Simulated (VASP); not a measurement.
MgO2: single point with r2SCAN

Crystal: MgO2.

```
Mg O
1.0
     1.64488    0.94967    3.58133
    -1.64488    0.94967    3.58133
     0.00000   -1.89934    3.58133
Mg O
1 2
Direct
  0.00000 0.00000 0.00000
  0.42879 0.42879 0.42879
  0.57121 0.57121 0.57121
```

This cell differs from its parent crystal: strain +0.025 along x and y, +0.025 along z.

```json
{
  "Program": "VASP 6.6.1",
  "Task": "single point",
  "Functional": "r2SCAN",
  "Potentials or basis": "VASP PAW PBE potentials, release 64 (Mg_sv, O)",
  "Cutoff": "920 eV",
  "k mesh": "12 × 12 × 12",
  "Occupations": "gaussian, width 0.05 eV",
  "Spin": "no spin polarisation"
}
```

- Pressure: -12.6 GPa
- Largest force: 0.374 eV/Å
- Band gap on the k mesh: 2.50 eV

Forces in eV/Å, atoms in the order of the input:
```
Mg   0.000  0.000  0.000
O    0.000  0.000  0.374
O    0.000  0.000 -0.374
```

Stress tensor (GPa, compression positive):
```
-10.76   0.00   0.00
  0.00 -10.76   0.00
  0.00   0.00 -16.31
```

Levels at points of the mesh, in eV from the valence-band top:
| k point | band 8 | band 9 | band 10 | band 11 | band 12 | band 13 | band 14 | band 15 |
| --- | --- | --- | --- | --- | --- | --- | --- | --- |
| (0.00, 0.00, 0.00) | -3.12 | -3.12 | -0.73 | -0.73 | 5.03 | 5.18 | 12.54 | 14.60 |
| (0.50, 0.00, 0.00) | -5.59 | -3.41 | -1.15 | -1.02 | 4.49 | 9.17 | 10.61 | 13.17 |
| (0.50, 0.50, 0.00) | -4.96 | -4.06 | -1.96 | -0.11 | 3.78 | 8.54 | 11.45 | 12.79 |
| (0.50, 0.50, 0.50) | -3.60 | -3.60 | 0.00 | 0.00 | 2.50 | 5.68 | 9.77 | 14.78 |

Run time: 8.5 min on 1 thread of Intel(R) Xeon(R) 6975P-C (Granite Rapids), with other jobs on the host, peak memory 0.42 GiB.

Caveat: the cell differs from its parent crystal (strain +0.025 along x and y, +0.025 along z); the stress differs along the axes, from -16 to -11 GPa; the PAW data sets were made with another functional, which shifts forces and pressure a little. A k mesh can miss the band edges.
